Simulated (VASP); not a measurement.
# P (Pccn) in VASP: relaxation of cell and atoms with PBE

Aim: the relaxation of cell and atoms of P with PBE.

Program: VASP 6.6.1. These are calculated values, not measurements. Logs are shortened: lines on timing, memory, paths and dates and some standing lists are left out, and cuts for length are marked.

**1. The cell of the first run**

It takes space group Pccn (No. 56, orthorhombic). The conventional cell has a = 3.256 Å, b = 5.592 Å, c = 5.895 Å, α = 90.00°, β = 90.00°, γ = 90.00°. P (site symmetry 1) has 4 P at 2.07 to 2.21 Å within 2.7 Å.

The cell was generated, and may not be a known phase.

**2. Relaxation of cell and atoms, PBE**

Contents of INCAR:

```
SYSTEM = P
PREC = Accurate ; ENCUT = 600
EDIFF = 1E-6 ; ISMEAR = 0
SIGMA = 0.1 ; LREAL = .False.
LASPH = .True. ; NELM = 60
ALGO = Normal ; ISIF = 3
LWAVE = .False. ; LCHARG = .False.
GGA = PE ; IBRION = 2
NSW = 90 ; EDIFFG = -0.04
```

Contents of KPOINTS:

```
Automatic mesh
0
Gamma
  6 4 4
  0 0 0
```

Contents of POSCAR:

```
P
1.0
    3.2559551400      0.0000000000      0.0000000000
    0.0000000000      5.5924485100      0.0000000000
    0.0000000000      0.0000000000      5.8951385800
P
8
Direct
    0.1439704100      0.5629558500      0.1590805600
    0.1439704100      0.9370441500      0.6590805600
    0.6439704100      0.0629558500      0.8409194400
    0.3560295900      0.9370441500      0.1590805600
    0.8560295900      0.0629558500      0.3409194400
    0.8560295900      0.4370441500      0.8409194400
    0.6439704100      0.4370441500      0.3409194400
    0.3560295900      0.5629558500      0.6590805600
```

Potentials or basis: VASP PAW PBE potentials, release 64 (P).

On the command line:

```
$ cat potpaw_PBE.64/P/POTCAR > POTCAR
$ mpirun -np 1 vasp_std > vasp.out
```

OUTCAR:

```text
SYSTEM = P
   PREC = Accurate
   ENCUT = 600
   EDIFF = 1E-6
   ISMEAR = 0
   LREAL = .False.
   LASPH = .True.
   NELM = 60
   ISIF = 3
   GGA = PE
   IBRION = 2
   NSW = 90
   EDIFFG = -0.04

 ion  position               nearest neighbor table
   1  0.144  0.563  0.159-   7 2.07   7 2.07   4 2.20   6 2.21
   2  0.144  0.937  0.659-   3 2.07   3 2.07   8 2.20   5 2.21
   3  0.644  0.063  0.841-   2 2.07   2 2.07   6 2.20   4 2.21
   4  0.356  0.937  0.159-   5 2.07   5 2.07   1 2.20   3 2.21
   5  0.856  0.063  0.341-   4 2.07   4 2.07   7 2.20   2 2.21
   6  0.856  0.437  0.841-   8 2.07   8 2.07   3 2.20   1 2.21
   7  0.644  0.437  0.341-   1 2.07   1 2.07   5 2.20   8 2.21
   8  0.356  0.563  0.659-   6 2.07   6 2.07   2 2.20   7 2.21

  LATTYP: Found a simple orthorhombic cell.
 ALAT       =     3.2559551400
 B/A-ratio  =     1.7176061308
 C/A-ratio  =     1.8105711923

  Lattice vectors:

 A1 = (   3.2559551400,   0.0000000000,   0.0000000000)
 A2 = (   0.0000000000,   5.5924485100,   0.0000000000)
 A3 = (   0.0000000000,   0.0000000000,   5.8951385800)

Analysis of symmetry for initial positions (statically):
=====================================================================
 Subroutine PRICEL returns:
 Original cell was already a primitive cell.

 Routine SETGRP: Setting up the symmetry group for a
 simple orthorhombic supercell.

 Subroutine GETGRP returns: Found  8 space group operations
 (whereof  2 operations were pure point group operations)
 out of a pool of  8 trial point group operations.

The static configuration has the point symmetry S_2 .
 The point group associated with its full space group is D_2h.

Analysis of symmetry for dynamics (positions and initial velocities):
=====================================================================
 Subroutine PRICEL returns:
 Original cell was already a primitive cell.

 Routine SETGRP: Setting up the symmetry group for a
 simple orthorhombic supercell.

 Subroutine GETGRP returns: Found  8 space group operations
 (whereof  2 operations were pure point group operations)
 out of a pool of  8 trial point group operations.

The dynamic configuration has the point symmetry S_2 .
 The point group associated with its full space group is D_2h.

 Subroutine INISYM returns: Found  8 space group operations
 (whereof  2 operations are pure point group operations),
 and found     1 'primitive' translations

----------------------------------------------------------------------------------------

                                     Primitive cell

  volume of cell :     107.3432

  direct lattice vectors                    reciprocal lattice vectors
     3.255955140  0.000000000  0.000000000     0.307129539  0.000000000  0.000000000
     0.000000000  5.592448510  0.000000000     0.000000000  0.178812554  0.000000000
     0.000000000  0.000000000  5.895138580     0.000000000  0.000000000  0.169631296

  length of vectors
     3.255955140  5.592448510  5.895138580     0.307129539  0.178812554  0.169631296

  position of ions in fractional coordinates (direct lattice)
     0.143970410  0.562955850  0.159080560
     0.143970410  0.937044150  0.659080560
     0.643970410  0.062955850  0.840919440
     0.356029590  0.937044150  0.159080560
     0.856029590  0.062955850  0.340919440
     0.856029590  0.437044150  0.840919440
     0.643970410  0.437044150  0.340919440
     0.356029590  0.562955850  0.659080560

  ion indices of the primitive-cell ions
   primitive index   ion index
                 1           1
                 2           2
                 3           3
                 4           4
                 5           5
                 6           6
                 7           7
                 8           8

----------------------------------------------------------------------------------------

 KPOINTS: Automatic mesh

Automatic generation of k-mesh.
 Grid dimensions read from file:
 generate k-points for:    6    4    4

 Generating k-lattice:

  Cartesian coordinates                     Fractional coordinates (reciprocal lattice)
     0.051188256  0.000000000  0.000000000     0.166666667  0.000000000  0.000000000
     0.000000000  0.044703138  0.000000000     0.000000000  0.250000000  0.000000000
     0.000000000  0.000000000  0.042407824     0.000000000  0.000000000  0.250000000

  Length of vectors
     0.051188256  0.044703138  0.042407824

  Shift w.r.t. Gamma in fractional coordinates (k-lattice)
     0.000000000  0.000000000  0.000000000

 Subroutine IBZKPT returns following result:
 ===========================================

 Found     36 irreducible k-points:

 Following reciprocal coordinates:
            Coordinates               Weight
  0.000000  0.000000  0.000000      1.000000
  0.166667  0.000000  0.000000      2.000000
  0.333333  0.000000  0.000000      2.000000
  0.500000  0.000000  0.000000      1.000000
  0.000000  0.250000  0.000000      2.000000
  0.166667  0.250000  0.000000      4.000000
[... 16 lines left out ...]
  0.333333  0.500000  0.250000      4.000000
  0.500000  0.500000  0.250000      2.000000
 [... further k-points ...]
   k-points           NKPTS =     36   k-points in BZ     NKDIM =     36   number of bands    NBANDS=     25
   number of dos      NEDOS =    301   number of ions     NIONS =      8
   total plane-waves  NPLWV =  64512
   dimension x,y,z NGX =    28 NGY =   48 NGZ =   48
   dimension x,y,z NGXF=    56 NGYF=   96 NGZF=   96
   ions per type =               8
   NGX,Y,Z   is equivalent  to a cutoff of  14.30, 14.27, 13.54 a.u.
   NGXF,Y,Z  is equivalent  to a cutoff of  28.59, 28.54, 27.07 a.u.
 SYSTEM =  P
   PREC   = accura    normal or accurate (medium, high low for compatibility)
   ISTART =      0    job   : 0-new  1-cont  2-samecut
   ICHARG =      2    charge: 1-file 2-atom 10-const
   ISPIN  =      1    spin polarized calculation?
   LNONCOLLINEAR =      F non collinear calculations
   LSORBIT =      F    spin-orbit coupling
   LASPH  =      T    aspherical Exc in radial PAW
   ENCUT  =  600.0 eV  44.10 Ry    6.64 a.u.   6.50 11.17 11.77*2*pi/ulx,y,z
   NELM   =     60;   NELMIN=  2; NELMDL= -5     # of ELM steps
   EDIFF  = 0.1E-05   stopping-criterion for ELM
   LREAL  =      F    real-space projection
   EDIFFG = -.4E-01   stopping-criterion for IOM
   NSW    =     90    number of steps for IOM
   IBRION =      2    ionic relax: 0-MD 1-quasi-New 2-CG
   NFREE  =      1    steps in history (QN), initial steepest desc. (CG)
   ISIF   =      3    stress and relaxation
   ISYM   =      2    0-nonsym 1-usesym 2-fastsym
   POTIM  = 0.5000    time-step for ionic-motion
   TEBEG  =    0.0;   TEEND  =   0.0 temperature during run
   PSTRESS=    0.0 pullay stress
   NELECT =      40.0000    total number of electrons
   NUPDOWN=      -1.0000    fix difference up-down
   EMIN   =  10.00;   EMAX   =-10.00  energy-range for DOS
   EFERMI =   0.00;   METHOD = LEGACY
   ISMEAR =     0;   SIGMA  =   0.10  broadening in eV -4-tet -1-fermi 0-gaus
   EFERMI_NEDOS =   21; number of points for ismear=-14 and -15
   IALGO  =     38    algorithm
   IMIX   =      4    mixing-type and parameters
     AMIX     =   0.40;   BMIX     =  1.00
     AMIX_MAG =   1.60;   BMIX_MAG =  1.00
  volume/ion in A,a.u.               =      13.42        90.55
  Fermi-wavevector in a.u.,A,eV,Ry     =   1.178067  2.226224 18.882737  1.387842
  Thomas-Fermi vector in A             =   2.314403
   LORBIT       =      0    0 simple, 1 ext, 2 COOP (PROOUT), +10 PAW based schemes
   GGA     = PE    functional components
   LHFCALC =     F    Hartree Fock is set to
   AEXX    =    0.0000 exact exchange contribution
   IVDW    =     0    specifies the selected vdW correction
   LEPSILON=     F    determine dielectric tensor
   LRPA    =     F    only Hartree local field effects (RPA)
 conjugate gradient relaxation of ions
 non-spin polarized calculation
 Gauss-broadening in eV      SIGMA  =   0.10
  energy-cutoff  :      600.00
  volume of cell :      107.34
 maximum number of plane-waves:      3624
 NGX is ok and might be reduce to    28

--------------------------------------- Ionic step        1  -------------------------------------------

 number of electron      39.9999998 magnetization

 Free energy of the ion-electron system (eV)
  ---------------------------------------------------
  ext. energy  EPLUGINS =         0.00000000
  ---------------------------------------------------
  free energy    TOTEN  =       -35.60110302 eV

  energy without entropy =      -35.58367511  energy(sigma->0) =      -35.59238906

 E-fermi :  11.0959     XC(G=0): -11.5369

 val. band max:       11.0897509916   @ k =   0.0000   0.0000   0.0000
 cond. band min:      11.1023857640   @ k =   0.3333   0.2500   0.0000
 fundamental gap:      0.0126347724
 Fermi energy:        11.0959103806

 k-point     1 :       0.0000    0.0000    0.0000
  band No.  band energies     occupation
      1      -7.2526      2.00000
      2      -4.6243      2.00000
      3      -4.5576      2.00000
      4      -1.9258      2.00000
      5      -1.8924      2.00000
      6      -0.7317      2.00000
[... 1464 lines left out ...]
     24       7.4335      0.00000
     25       8.4079      0.00000

 [... further k-points ...]

[... ionic steps 4 to 38 ...]

--------------------------------------- Ionic step       39  -------------------------------------------

 number of electron      40.0000005 magnetization

------------------------ aborting loop because EDIFF is reached ----------------------------------------

  FORCE on cell =-STRESS in cart. coord.  units (eV):
  Direction    XX          YY          ZZ          XY          YZ          ZX
  --------------------------------------------------------------------------------------
  -------------------------------------------------------------------------------------
  Total        0.1713995     -0.5695081      0.0362117      0.0000000      0.0000000      0.0000000
  in kB        1.9531231     -6.4896285      0.4126375      0.0000000      0.0000000      0.0000000
  external PRESSURE =      -1.3746227 kB  Pullay stress =       0.0000000 kB
[... 69 lines left out ...]
  energy  without entropy=      -42.2810114128  energy(sigma->0) =      -42.28731225

--------------------------------------- Ionic step       41  -------------------------------------------

 number of electron      40.0000014 magnetization

 Free energy of the ion-electron system (eV)
  ---------------------------------------------------
  ext. energy  EPLUGINS =         0.00000000
  ---------------------------------------------------
  free energy    TOTEN  =       -42.30119786 eV

  energy without entropy =      -42.28991743  energy(sigma->0) =      -42.29555764

 E-fermi :   7.7820     XC(G=0): -10.3378

 val. band max:        7.7584118522   @ k =   0.3333   0.2500   0.2500
 cond. band min:       7.8051817144   @ k =   0.5000   0.5000   0.0000
 fundamental gap:      0.0467698622
 Fermi energy:         7.7819687928

 k-point     1 :       0.0000    0.0000    0.0000
  band No.  band energies     occupation
      1      -8.2309      2.00000
      2      -7.4312      2.00000
      3      -4.6230      2.00000
      4      -4.0502      2.00000
      5      -3.8716      2.00000
      6      -2.3153      2.00000
[... 698 lines left out ...]
  FREE ENERGIE OF THE ION-ELECTRON SYSTEM (eV)
  ---------------------------------------------------
  free  energy   TOTEN  =       -42.3011978587 eV

  energy  without entropy=      -42.2899174302  energy(sigma->0) =      -42.29555764

 reached required accuracy - stopping structural energy minimisation
```

Run time: 41 min. Hardware: 1 thread of Intel Xeon Platinum 8259CL at 2.50GHz (Skylake/Cascade Lake), shared host; peak memory 0.27 GiB.

Results:

```
Free energy                           : -42.3012 eV
Relaxed volume                        : 17.48 Å³/atom
Relaxed cell                          : a = 3.414 Å, b = 5.188 Å, c = 7.897 Å, α = 90.00°, β = 90.00°, γ = 90.00°
Space group after relaxing (to 0.1 Å) : Pmmn (No. 59)
Energy gained by relaxing             : 837.5 meV/atom
Ionic steps                           : 41
Pressure after relaxing               : 0.2 GPa
Largest force after relaxing          : 0.038 eV/Å
Band gap on the k mesh                : zero (bands 20 and 21 overlap by 1.09 eV)
```

Forces on the atoms (eV/Å):
```
P   -0.029 -0.003 -0.024
P   -0.029  0.003 -0.024
P   -0.029 -0.003  0.024
P    0.029  0.003 -0.024
P    0.029 -0.003  0.024
P    0.029  0.003  0.024
P   -0.029  0.003  0.024
P    0.029 -0.003 -0.024
```

Step by step:
```
step  energy change (eV)  largest force (eV/Å)  pressure (GPa)  volume (Å³)
   1              0.0000                2.1453           34.11       107.34
   3             -3.3944                0.2930            0.96       140.65
   5             -3.5972                0.4426           -0.21       143.73
   7             -4.6893                1.4248           -2.95       154.96
   9             -4.8537                1.1788           -2.77       152.98
  11             -5.3968                0.9763            0.83       152.83
  13             -6.2538                0.6693            4.44       155.02
  15             -6.4694                0.4500            2.08       161.72
  17             -6.5416                0.1844           -0.29       167.14
  19             -6.5615                0.1881           -0.15       166.57
  21             -6.5852                0.1215            0.10       164.71
  23             -6.6302                0.1093            0.63       163.75
  25             -6.6338                0.1490            0.73       163.45
  27             -6.6402                0.0359           -0.16       164.64
  29             -6.6452                0.0657           -0.18       163.15
  31             -6.6487                0.1206           -0.17       160.81
  33             -6.6519                0.1022           -0.16       159.98
  35             -6.6610                0.0344           -0.09       156.66
  37             -6.6764                0.1645            0.44       143.45
  39             -6.6855                0.1481           -0.14       140.60
  41             -6.7001                0.0376            0.16       139.86
```

Final structure:
```xyz
8
Lattice="3.4141 0.0000 0.0000 0.0000 5.1875 0.0000 0.0000 0.0000 7.8971" Properties=species:S:1:pos:R:3 pbc="T T T"
P     0.8628    2.7477    1.2241
P     0.8628    5.0336    5.1726
P     2.5699    0.1539    6.6730
P     0.8442    5.0336    1.2241
P     2.5513    0.1539    2.7245
P     2.5513    2.4399    6.6730
P     2.5699    2.4399    2.7245
P     0.8442    2.7477    5.1726
```

Levels at points of the mesh, in eV from the Fermi level:
```
           k point  band 17  band 18  band 19  band 20  band 21  band 22  band 23  band 24
(0.00, 0.00, 0.00)    -2.29    -1.75    -1.05    -0.33    -0.10     0.23     2.20     2.48
(0.50, 0.00, 0.00)    -3.64    -3.64    -1.08    -1.08    -0.76    -0.76     0.93     0.93
(0.00, 0.50, 0.00)    -3.20    -3.20    -0.06    -0.06     0.19     0.19     1.02     1.02
(0.50, 0.50, 0.00)    -1.94    -1.94    -1.84    -1.84     0.02     0.02     0.45     0.45
(0.00, 0.00, 0.50)    -2.04    -2.04     0.07     0.07     0.40     0.40     1.28     1.28
(0.50, 0.00, 0.50)    -2.86    -2.86    -2.86    -2.86     1.35     1.35     1.35     1.35
(0.00, 0.50, 0.50)    -1.73    -1.73    -1.73    -1.73     1.08     1.08     1.08     1.08
(0.50, 0.50, 0.50)    -2.04    -2.04    -2.02    -2.02     0.44     0.44     0.45     0.45
```

Caveat: the volume moved by over 15 % at a fixed basis, so the end points are rough.

The gap in the log of VASP goes by the Fermi energy; the results here count the filled bands.